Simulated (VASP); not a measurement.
# Er (P6_3/mmc) in VASP: notebook

The runs below take Er through single point, with PBEsol, PBE.

All numbers are computed with VASP 6.6.1; they aren't measurements. Logs are shortened: lines on timing, memory, paths and dates and some standing lists are left out, and cuts for length are marked.

**1. The cell of the first run**

It takes space group P6_3/mmc (No. 194, hexagonal). The conventional cell has a = 3.559 Å, b = 3.559 Å, c = 5.587 Å, α = 90.00°, β = 90.00°, γ = 120.00°. Within 4.6 Å of Er (site symmetry -6m2) lie 12 Er at 3.47 to 3.56 Å.

**2. Single point, PBEsol**

INCAR reads:

```
PREC     = Accurate       # precision mode
ENCUT    = 690            # plane-wave cutoff, eV
EDIFF    = 1E-6           # SCF threshold, eV
ISMEAR   = -1             # smearing method
SIGMA    = 0.05           # smearing width, eV
LREAL    = False          # projectors in reciprocal space
LASPH    = True           # aspherical terms in the spheres
NELM     = 300            # most SCF steps
ALGO     = All            # electronic algorithm
ISIF     = 2              # what is computed and relaxed
LWAVE    = False          # write WAVECAR
LCHARG   = False          # write CHGCAR
GGA      = PS             # functional
NBANDS   = 29             # bands
GGA_COMPAT= False        
LMAXMIX  = 6              # l up to which the mixer works
ISEARCH  = 1            
KPAR     = 4
```

KPOINTS reads:

```
Automatic mesh
0
Gamma
  7 7 4
```

POSCAR reads:

```
Er
1.0
    3.5588000000      0.0000000000      0.0000000000
   -1.7794000000      3.0820112070      0.0000000000
    0.0000000000      0.0000000000      5.5874000000
Er
2
Direct
    0.6666666667      0.3333333333      0.7500000000
    0.3333333333      0.6666666667      0.2500000000
```

Potentials or basis: VASP PAW PBE potentials, release 64 (Er).

Run with:

```
cat potpaw_PBE.64/Er/POTCAR > POTCAR
mpirun -np 4 vasp_std > vasp.out
```

OUTCAR:

```text
PREC = Accurate
   ENCUT = 690
   EDIFF = 1E-6
   ISMEAR = -1
   LREAL = False
   LASPH = True
   NELM = 300
   ISIF = 2
   GGA = PS

 ion  position               nearest neighbor table
   1  0.667  0.333  0.750-   2 3.47   2 3.47   2 3.47   2 3.47   2 3.47   2 3.47
   2  0.333  0.667  0.250-   1 3.47   1 3.47   1 3.47   1 3.47   1 3.47   1 3.47

  LATTYP: Found a hexagonal cell.
 ALAT       =     3.5588000000
 C/A-ratio  =     1.5700236035

  Lattice vectors:

 A1 = (   3.5588000000,   0.0000000000,   0.0000000000)
 A2 = (  -1.7794000000,   3.0820112070,   0.0000000000)
 A3 = (   0.0000000000,   0.0000000000,   5.5874000000)

Analysis of symmetry for initial positions (statically):
=====================================================================
 Subroutine PRICEL returns:
 Original cell was already a primitive cell.

 Routine SETGRP: Setting up the symmetry group for a
 hexagonal supercell.

 Subroutine GETGRP returns: Found 24 space group operations
 (whereof 12 operations were pure point group operations)
 out of a pool of 24 trial point group operations.

The static configuration has the point symmetry D_3d.
 The point group associated with its full space group is D_6h.

Analysis of symmetry for dynamics (positions and initial velocities):
=====================================================================
 Subroutine PRICEL returns:
 Original cell was already a primitive cell.

 Routine SETGRP: Setting up the symmetry group for a
 hexagonal supercell.

 Subroutine GETGRP returns: Found 24 space group operations
 (whereof 12 operations were pure point group operations)
 out of a pool of 24 trial point group operations.

The dynamic configuration has the point symmetry D_3d.
 The point group associated with its full space group is D_6h.

 Subroutine INISYM returns: Found 24 space group operations
 (whereof 12 operations are pure point group operations),
 and found     1 'primitive' translations

----------------------------------------------------------------------------------------

                                     Primitive cell

  volume of cell :      61.2841

  direct lattice vectors                    reciprocal lattice vectors
     3.558800000  0.000000000  0.000000000     0.280993593  0.162231727  0.000000000
    -1.779400000  3.082011207  0.000000000     0.000000000  0.324463454  0.000000000
     0.000000000  0.000000000  5.587400000     0.000000000  0.000000000  0.178974120

  length of vectors
     3.558800000  3.558800000  5.587400000     0.324463454  0.324463454  0.178974120

  position of ions in fractional coordinates (direct lattice)
     0.666666667  0.333333333  0.750000000
     0.333333333  0.666666667  0.250000000

  ion indices of the primitive-cell ions
   primitive index   ion index
                 1           1
                 2           2

----------------------------------------------------------------------------------------

 KPOINTS: Automatic mesh

Automatic generation of k-mesh.
 Grid dimensions read from file:
 generate k-points for:    7    7    4

 Generating k-lattice:

  Cartesian coordinates                     Fractional coordinates (reciprocal lattice)
     0.040141942  0.023175961  0.000000000     0.142857143 -0.000000000  0.000000000
     0.000000000  0.046351922  0.000000000     0.000000000  0.142857143  0.000000000
     0.000000000  0.000000000  0.044743530     0.000000000  0.000000000  0.250000000

  Length of vectors
     0.046351922  0.046351922  0.044743530

  Shift w.r.t. Gamma in fractional coordinates (k-lattice)
     0.000000000  0.000000000  0.000000000

 Subroutine IBZKPT returns following result:
 ===========================================

 Found     24 irreducible k-points:

 Following reciprocal coordinates:
            Coordinates               Weight
  0.000000  0.000000  0.000000      1.000000
  0.142857  0.000000  0.000000      6.000000
  0.285714 -0.000000  0.000000      6.000000
  0.428571 -0.000000  0.000000      6.000000
  0.142857  0.142857  0.000000      6.000000
  0.285714  0.142857  0.000000     12.000000
[... 16 lines left out ...]
  0.428571  0.142857  0.500000      6.000000
  0.285714  0.285714  0.500000      6.000000
   k-points           NKPTS =     24   k-points in BZ     NKDIM =     24   number of bands    NBANDS=     29
   number of dos      NEDOS =    301   number of ions     NIONS =      2
   total plane-waves  NPLWV =  43200
   dimension x,y,z NGX =    30 NGY =   30 NGZ =   48
   dimension x,y,z NGXF=    60 NGYF=   60 NGZF=   96
   ions per type =               2
   NGX,Y,Z   is equivalent  to a cutoff of  14.01, 14.01, 14.28 a.u.
   NGXF,Y,Z  is equivalent  to a cutoff of  28.03, 28.03, 28.56 a.u.
 SYSTEM =  unknown system
   PREC   = accura    normal or accurate (medium, high low for compatibility)
   ISTART =      0    job   : 0-new  1-cont  2-samecut
   ICHARG =      2    charge: 1-file 2-atom 10-const
   ISPIN  =      1    spin polarized calculation?
   LNONCOLLINEAR =      F non collinear calculations
   LSORBIT =      F    spin-orbit coupling
   LASPH  =      T    aspherical Exc in radial PAW
   ENCUT  =  690.0 eV  50.71 Ry    7.12 a.u.   7.62  7.62 11.97*2*pi/ulx,y,z
   NELM   =    300;   NELMIN=  2; NELMDL= -5     # of ELM steps
   EDIFF  = 0.1E-05   stopping-criterion for ELM
   LREAL  =      F    real-space projection
   EDIFFG = 0.1E-04   stopping-criterion for IOM
   NSW    =      0    number of steps for IOM
   IBRION =     -1    ionic relax: 0-MD 1-quasi-New 2-CG
   NFREE  =      0    steps in history (QN), initial steepest desc. (CG)
   ISIF   =      2    stress and relaxation
   ISYM   =      2    0-nonsym 1-usesym 2-fastsym
   POTIM  = 0.5000    time-step for ionic-motion
   TEBEG  =    0.0;   TEEND  =   0.0 temperature during run
   PSTRESS=    0.0 pullay stress
   NELECT =      44.0000    total number of electrons
   NUPDOWN=      -1.0000    fix difference up-down
   EMIN   =  10.00;   EMAX   =-10.00  energy-range for DOS
   EFERMI =   0.00;   METHOD = LEGACY
   ISMEAR =    -1;   SIGMA  =   0.05  broadening in eV -4-tet -1-fermi 0-gaus
   EFERMI_NEDOS =   21; number of points for ismear=-14 and -15
   IALGO  =     58    algorithm
   IMIX   =      4    mixing-type and parameters
     AMIX     =   0.40;   BMIX     =  1.00
     AMIX_MAG =   1.60;   BMIX_MAG =  1.00
  volume/ion in A,a.u.               =      30.64       206.78
  Fermi-wavevector in a.u.,A,eV,Ry     =   1.465919  2.770185 29.237797  2.148917
  Thomas-Fermi vector in A             =   2.581718
   LORBIT       =      0    0 simple, 1 ext, 2 COOP (PROOUT), +10 PAW based schemes
   GGA     = PS    functional components
   LHFCALC =     F    Hartree Fock is set to
   AEXX    =    0.0000 exact exchange contribution
   IVDW    =     0    specifies the selected vdW correction
   LEPSILON=     F    determine dielectric tensor
   LRPA    =     F    only Hartree local field effects (RPA)
 non-spin polarized calculation
  energy-cutoff  :      690.00
  volume of cell :       61.28
 maximum number of plane-waves:      2544
   NGX = 15   NGY = 15   NGZ = 23

 number of electron      44.0000005 magnetization

 Free energy of the ion-electron system (eV)
  ---------------------------------------------------
  ext. energy  EPLUGINS =         0.00000000
  ---------------------------------------------------
  free energy    TOTEN  =        -8.67137993 eV

  energy without entropy =       -8.24269987  energy(sigma->0) =       -8.45703990

 E-fermi :   2.1395     XC(G=0): -10.2986

 val. band max:        2.1393496858   @ k =   0.0000   0.0000   0.2500
 cond. band min:       2.1404820066   @ k =   0.0000   0.0000   0.0000
 fundamental gap:      0.0011323208
 Fermi energy:         2.1394936318

 k-point     1 :       0.0000    0.0000    0.0000
  band No.  band energies     occupation
      1     -45.9589      2.00000
      2     -45.8986      2.00000
      3     -20.7322      2.00000
      4     -20.1032      2.00000
      5     -20.1032      2.00000
      6     -19.9889      2.00000
[... 21 lines left out ...]
     28       5.4514      0.00000
     29       5.8307      0.00000

 k-point     2 :       0.1429    0.0000    0.0000
  band No.  band energies     occupation
      1     -45.9509      2.00000
      2     -45.8959      2.00000
      3     -20.6865      2.00000
      4     -20.1959      2.00000
      5     -20.1341      2.00000
      6     -20.0859      2.00000
[... 21 lines left out ...]
     28       5.5591      0.00000
     29       5.8384      0.00000

 k-point     3 :       0.2857   -0.0000    0.0000
  band No.  band energies     occupation
      1     -45.9316      2.00000
      2     -45.8910      2.00000
      3     -20.5675      2.00000
      4     -20.4049      2.00000
      5     -20.2892      2.00000
      6     -20.1989      2.00000
[... 21 lines left out ...]
     28       5.0370      0.00000
     29       5.2086      0.00000

 k-point     4 :       0.4286   -0.0000    0.0000
  band No.  band energies     occupation
      1     -45.9134      2.00000
      2     -45.8898      2.00000
      3     -20.5715      2.00000
      4     -20.4403      2.00000
      5     -20.4347      2.00000
      6     -20.2480      2.00000
[... 21 lines left out ...]
     28       4.7493      0.00000
     29       5.1502      0.00000

 k-point     5 :       0.1429    0.1429    0.0000
  band No.  band energies     occupation
      1     -45.9372      2.00000
      2     -45.8921      2.00000
      3     -20.6037      2.00000
      4     -20.3099      2.00000
      5     -20.2823      2.00000
      6     -20.1482      2.00000
[... 21 lines left out ...]
     28       4.9980      0.00000
     29       5.5782      0.00000
[... 510 lines left out ...]
     28       4.3449      0.00000
     29       5.8218      0.00000

 k-point    22 :       0.2857    0.1429    0.5000
  band No.  band energies     occupation
      1     -45.9038      2.00000
      2     -45.9038      2.00000
      3     -20.5732      2.00000
      4     -20.5732      2.00000
      5     -20.2259      2.00000
      6     -20.2259      2.00000
[... 21 lines left out ...]
     28       4.0172      0.00000
     29       6.0649      0.00000

 k-point    23 :       0.4286    0.1429    0.5000
  band No.  band energies     occupation
      1     -45.8989      2.00000
      2     -45.8989      2.00000
      3     -20.6275      2.00000
      4     -20.6275      2.00000
      5     -20.2582      2.00000
      6     -20.2582      2.00000
[... 21 lines left out ...]
     28       3.8090      0.00000
     29       6.2948      0.00000

 k-point    24 :       0.2857    0.2857    0.5000
  band No.  band energies     occupation
      1     -45.8977      2.00000
      2     -45.8977      2.00000
      3     -20.5788      2.00000
      4     -20.5788      2.00000
      5     -20.3457      2.00000
      6     -20.3457      2.00000
[... 21 lines left out ...]
     28       3.4647      0.00000
     29       6.1541      0.00000

------------------------ aborting loop because EDIFF is reached ----------------------------------------

  FORCE on cell =-STRESS in cart. coord.  units (eV):
  Direction    XX          YY          ZZ          XY          YZ          ZX
  --------------------------------------------------------------------------------------
  -------------------------------------------------------------------------------------
  Total       -0.4443856     -0.4443856      0.4748450      0.0000000      0.0000000      0.0000000
  in kB      -11.6177764    -11.6177764     12.4140912      0.0000000      0.0000000      0.0000000
  external PRESSURE =      -3.6071539 kB  Pullay stress =       0.0000000 kB

 VOLUME and BASIS-vectors are now :
 -----------------------------------------------------------------------------
  energy-cutoff  :      690.00
  volume of cell :       61.28
      direct lattice vectors                 reciprocal lattice vectors
     3.558800000  0.000000000  0.000000000     0.280993593  0.162231727  0.000000000
    -1.779400000  3.082011207  0.000000000     0.000000000  0.324463454  0.000000000
     0.000000000  0.000000000  5.587400000     0.000000000  0.000000000  0.178974120

 POSITION                                       TOTAL-FORCE (eV/Angst)
 -----------------------------------------------------------------------------------
      1.77940      1.02734      4.19055        -0.000000     -0.000000      0.000000
     -0.00000      2.05467      1.39685         0.000000      0.000000      0.000000
 -----------------------------------------------------------------------------------
    total drift:                                0.000000     -0.000000      0.000000

  FREE ENERGIE OF THE ION-ELECTRON SYSTEM (eV)
  ---------------------------------------------------
  free  energy   TOTEN  =        -8.6713799261 eV

  energy  without entropy=       -8.2427017976  energy(sigma->0) =       -8.45704086
```

Run time: 2 min. Hardware: 4 MPI ranks of AMD EPYC 7R13 (Zen 3), shared host; peak memory 0.26 GiB.

Results:

| Quantity | Value |
| --- | --- |
| Free energy | -8.6714 eV |
| Pressure | -0.4 GPa |
| Band gap on the k mesh | zero (bands 22 and 23 overlap by 0.03 eV) |

Caveat: the PAW data sets were made with another functional, which shifts forces and pressure a little; spin-orbit coupling is left out, which moves the levels of the heavy elements; semilocal functionals describe open f shells poorly, which spoils levels, moments and volumes.

(Continued in part 2 of 3.)
